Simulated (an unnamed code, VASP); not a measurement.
CoSi in VASP and in the unnamed code

The input INCAR:

```
SYSTEM = CoSi
PREC     = Accurate       ! precision mode
ENCUT    = 600            ! plane-wave cutoff, eV
EDIFF    = 1E-6           ! SCF threshold, eV
ISMEAR   = 0              ! smearing method
SIGMA    = 0.15           ! smearing width, eV
LREAL    = .False.        ! projectors in reciprocal space
LASPH    = .True.         ! aspherical terms in the spheres
NELM     = 120            ! most SCF steps
ALGO     = Normal         ! electronic algorithm
ISIF     = 2              ! what is computed and relaxed
LWAVE    = .False.        ! write WAVECAR
LCHARG   = .False.        ! write CHGCAR
GGA      = PE             ! functional
NBANDS   = 66             ! bands
GGA_COMPAT= .False.      
KPAR     = 4
```

Contents of KPOINTS:

```
Automatic mesh
0
Gamma
  9 9 5
  0 0 0
```

The input POSCAR:

```
CoSi
1.0
    0.0000000000     -4.4308490675      0.0000000000
    0.0000000000      0.0000000000     -4.4308490675
   11.8616981350      0.0000000000      0.0000000000
Co Si
8 8
Direct
    0.8549810878      0.8549810878      0.6144845730
    0.8549810878      0.8549810878      0.2409420146
    0.1450189122      0.3549810878      0.6929143812
    0.1450189122      0.3549810878      0.3193718229
    0.6450189122      0.1450189122      0.0541707355
    0.6450189122      0.1450189122      0.4277132938
    0.3549810878      0.6450189122      0.1326005437
    0.3549810878      0.6450189122      0.5061431020
    0.1568402896      0.1568402896      0.1281847561
    0.1568402896      0.1568402896      0.5017273145
    0.8431597104      0.6568402896      0.0585865230
    0.8431597104      0.6568402896      0.4321290814
    0.3431597104      0.8431597104      0.6884985936
    0.3431597104      0.8431597104      0.3149560353
    0.6568402896      0.3431597104      0.6189003605
    0.6568402896      0.3431597104      0.2453578022
```

Input for the unnamed code:

```yaml
crystal:
  lattice:
    - [0.0, -4.4308490675, 0.0]
    - [0.0, 0.0, -4.4308490675]
    - [11.861698135, 0.0, 0.0]
  atoms:
    - { symbol: Co, position: [0.8549810878, 0.8549810878, 0.614484573] }
    - { symbol: Co, position: [0.8549810878, 0.8549810878, 0.2409420146] }
    - { symbol: Co, position: [0.1450189122, 0.3549810878, 0.6929143812] }
    - { symbol: Co, position: [0.1450189122, 0.3549810878, 0.3193718229] }
    - { symbol: Co, position: [0.6450189122, 0.1450189122, 0.0541707355] }
    - { symbol: Co, position: [0.6450189122, 0.1450189122, 0.4277132938] }
    - { symbol: Co, position: [0.3549810878, 0.6450189122, 0.1326005437] }
    - { symbol: Co, position: [0.3549810878, 0.6450189122, 0.506143102] }
    - { symbol: Si, position: [0.1568402896, 0.1568402896, 0.1281847561] }
    - { symbol: Si, position: [0.1568402896, 0.1568402896, 0.5017273145] }
    - { symbol: Si, position: [0.8431597104, 0.6568402896, 0.058586523] }
    - { symbol: Si, position: [0.8431597104, 0.6568402896, 0.4321290814] }
    - { symbol: Si, position: [0.3431597104, 0.8431597104, 0.6884985936] }
    - { symbol: Si, position: [0.3431597104, 0.8431597104, 0.3149560353] }
    - { symbol: Si, position: [0.6568402896, 0.3431597104, 0.6189003605] }
    - { symbol: Si, position: [0.6568402896, 0.3431597104, 0.2453578022] }
basis:
  ecutwfc: 420
kpoints:
  mp_grid: { grid: [9, 9, 5] }
hamiltonian:
  xc: pbe
scf:
  occupations: { method: gaussian, width: 0.15 }
output:
  forces: true
  stress: true
  eigenvalues: true
```

Alike in both runs: task single point; functional PBE; k mesh 9 × 9 × 5; occupations gaussian, width 0.15 eV; no spin polarisation.

```csv
,VASP,unnamed code
version,VASP 6.6.1,unnamed code
potentials or method,"VASP PAW PBE potentials, release 64 (Co, Si)","scalar-relativistic, plane waves, PAW"
plane-wave cutoff (eV),600,420
valence electrons in the cell,104,168
```

The unnamed code gave:

| Quantity | Value |
| --- | --- |
| gap on the k mesh at the Fermi level (eV) | none |
| pressure (GPa) | -4.9 |
| traceless stress, the component that is largest in VASP (GPa) | 2.71 |
| rms of the force components (eV/Å) | 0.377 |

Problem. Estimate VASP's values.

Solution. gap on the k mesh at the Fermi level (eV): none; pressure (GPa): -5.0; traceless stress, the component that is largest in VASP (GPa): 2.66; rms of the force components (eV/Å): 0.369.

Atom by atom the forces differ by 0.011 eV/Å (rms over components). A gap of «none» marks a metal or a gap that the smearing closes. VASP's potentials hold 104 valence electrons a cell and the unnamed code's 168, so a difference there can come from the potentials and not from the codes.

Run times:

- unnamed code: 80 s of wall time on 2 threads of an Intel Xeon 6975P-C (Granite Rapids), started by `dft run input.yaml --threads 2 --pin off --max-ram 5120MiB --backend cpu --events-out ev --progress --plain --runs-dir out`.

Each run was timed once on a shared host, so it is rough. A time includes anything else that the run computed. The unnamed code was a development build.
